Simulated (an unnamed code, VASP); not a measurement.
**Two plane-wave programs on MgI2**

The input INCAR:

```
  ALGO = Normal
  DIPOL = 0.5 0.5 0.500
  EDIFF = 1E-6
  ENCUT = 520
  GGA = PE
  GGA_COMPAT = F
  IDIPOL = 3
  ISIF = 2
  ISMEAR = 0
  LASPH = T
  LCHARG = F
  LDIPOL = T
  LREAL = F
  LWAVE = F
  NBANDS = 15
  NELM = 120
  NELMDL = -8
  PREC = Accurate
  SIGMA = 0.03
```

KPOINTS

```
k-points
0
Gamma
  12 12 1
```

Contents of POSCAR:

```
MgI2
1.0
    4.1313873082      0.0000000000      0.0000000000
   -2.0656936541      3.5778863617      0.0000000000
    0.0000000000      0.0000000000     19.3640683178
I Mg
2 1
Direct
    0.3333333333      0.6666666667      0.4131363239
    0.6666666667      0.3333333333      0.5868636761
    0.0000000000      0.0000000000      0.5000000000
```

Input for the unnamed code:

```yaml
crystal:
  lattice:
    - [4.1313873082, 0.0, 0.0]
    - [-2.0656936541, 3.5778863617, 0.0]
    - [0.0, 0.0, 19.3640683178]
  atoms:
    - { symbol: I, position: [0.3333333333, 0.6666666667, 0.4131363239] }
    - { symbol: Mg, position: [0.0, 0.0, 0.5] }
    - { symbol: I, position: [0.6666666667, 0.3333333333, 0.5868636761] }
basis:
  ecutwfc: 420
kpoints:
  mp_grid: { grid: [12, 12, 1] }
hamiltonian:
  xc: pbe
  pseudopotentials: { kind: paw, paw: { folder: soft_1 } }
scf:
  occupations: { method: gaussian, width: 0.03 }
  n_extra_bands: 7
  max_iter: 160
output:
  forces: true
  eigenvalues: true
  write_density: true
  write_potential: true
  elf: true
  volumetric_format: npy
efield:
  axis: 3
  dipole_correction: true
```

Alike in both runs: task single point; functional PBE; k mesh 12 × 12 × 1; occupations gaussian, width 0.03 eV; no spin polarisation.

```csv
,VASP,unnamed code
version,VASP 6.6.1,unnamed code
potentials or method,"VASP PAW PBE potentials, release 64 (I, Mg)","scalar-relativistic, plane waves, PAW"
plane-wave cutoff (eV),520,420
valence electrons in the cell,16,44
```

VASP gave:

```
gap on the k mesh at the Fermi level (eV) : 3.62
least direct gap on the mesh (eV)         : 4.07
rms of the force components (eV/Å)        : 0.035
```

**Question.** Estimate the unnamed code's values.

**Answer.** gap on the k mesh at the Fermi level (eV): 3.64; least direct gap on the mesh (eV): 4.09; rms of the force components (eV/Å): 0.040.

The functional is the same, so the differences come from potentials, cutoffs and numerics. VASP's potentials hold 16 valence electrons a cell and the unnamed code's 44, so a difference there can come from the potentials and not from the codes.

Neither program's run includes spin-orbit coupling.

Cost of the runs:

- unnamed code: 5 s of wall time on 4 threads of an Arm Neoverse V1, started by `dft run input.yaml --threads 4 --pin off --max-ram 12288MiB --backend cpu --events-out ev --progress --plain --runs-dir out`.

Each run was timed once on a shared host, so it is rough. A time includes anything else that the run computed. The unnamed code was a development build. These times show the scale of the cost.
